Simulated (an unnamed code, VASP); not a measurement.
**One calculation of BiN, two programs**

File INCAR:

```
PREC     = Accurate       # precision mode
ENCUT    = 520            # plane-wave cutoff, eV
EDIFF    = 1E-7           # SCF threshold, eV
ISMEAR   = 0              # smearing method
SIGMA    = 0.05           # smearing width, eV
LREAL    = F              # projectors in reciprocal space
LASPH    = T              # aspherical terms in the spheres
NELM     = 100            # most SCF steps
ALGO     = Normal         # electronic algorithm
ISIF     = 2              # what is computed and relaxed
LWAVE    = F              # write WAVECAR
LCHARG   = T              # write CHGCAR
LELF     = T              # ELF
LVHAR    = T            
NBANDS   = 28             # bands
```

File KPOINTS:

```
regular mesh
0
Gamma
  8 8 6
```

The input POSCAR:

```
BiN
1.0
    4.0523051354      0.0000000000      0.0000000000
    0.0000000000      4.0523051354      0.0000000000
    0.0000000000      0.0000000000      5.3118893794
Bi N
2 2
Direct
    0.5000000000      0.0000000000      0.2086526736
    0.0000000000      0.5000000000      0.7913473264
    0.0000000000      0.0000000000      0.0000000000
    0.5000000000      0.5000000000      0.0000000000
```

Input for the unnamed code:

```yaml
crystal:
  lattice:
    - [4.0523051354, 0.0, 0.0]
    - [0.0, 4.0523051354, 0.0]
    - [0.0, 0.0, 5.3118893794]
  atoms:
    - { symbol: Bi, position: [0.5, 0.0, 0.2086526736] }
    - { symbol: Bi, position: [0.0, 0.5, 0.7913473264] }
    - { symbol: "N", position: [0.0, 0.0, 0.0] }
    - { symbol: "N", position: [0.5, 0.5, 0.0] }
basis:
  ecutwfc: 420
  ecutrho_ratio: 4
kpoints:
  mp_grid: { grid: [8, 8, 6] }
hamiltonian:
  xc: lda
scf:
  occupations: { method: gaussian, width: 0.05 }
output:
  forces: true
  stress: true
  eigenvalues: true
  populations: true
```

Alike in both runs: task single point; functional LDA; k mesh 8 × 8 × 6; occupations gaussian, width 0.05 eV; no spin polarisation.

```csv
,VASP,unnamed code
version,VASP 6.6.1,unnamed code
potentials or method,"VASP PAW LDA potentials, release 64 (Bi_d, N)","scalar-relativistic, plane waves, PAW"
plane-wave cutoff (eV),520,420
valence electrons in the cell,40,40
```

The unnamed code gave:

```
gap on the k mesh at the Fermi level (eV)                     : none
pressure (GPa)                                                : -5.2
traceless stress, the component that is largest in VASP (GPa) : 1.05
rms of the force components (eV/Å)                            : 0.227
```

**Question.** Which values does VASP return?

**Answer.** gap on the k mesh at the Fermi level (eV): none; pressure (GPa): -5.1; traceless stress, the component that is largest in VASP (GPa): 1.02; rms of the force components (eV/Å): 0.202.

LDA's correlation is that of Perdew and Zunger in VASP and of Perdew and Wang (1992) in the unnamed code. Atom by atom the forces differ by 0.025 eV/Å (rms over components). A gap of «none» marks a metal or a gap that the smearing closes.

Neither program's run includes spin-orbit coupling.

How long it took:

- unnamed code: 3.6 s of wall time on 2 threads of an Arm Neoverse V2, started by `dft run input.yaml --threads 2 --pin off --max-ram 2662MiB --backend cpu --events-out ev --progress --plain --runs-dir out`.

Each time is that of a single run on a host shared with other jobs, which can slow it. A run may also have computed things that aren't shown. The unnamed code was a development build.
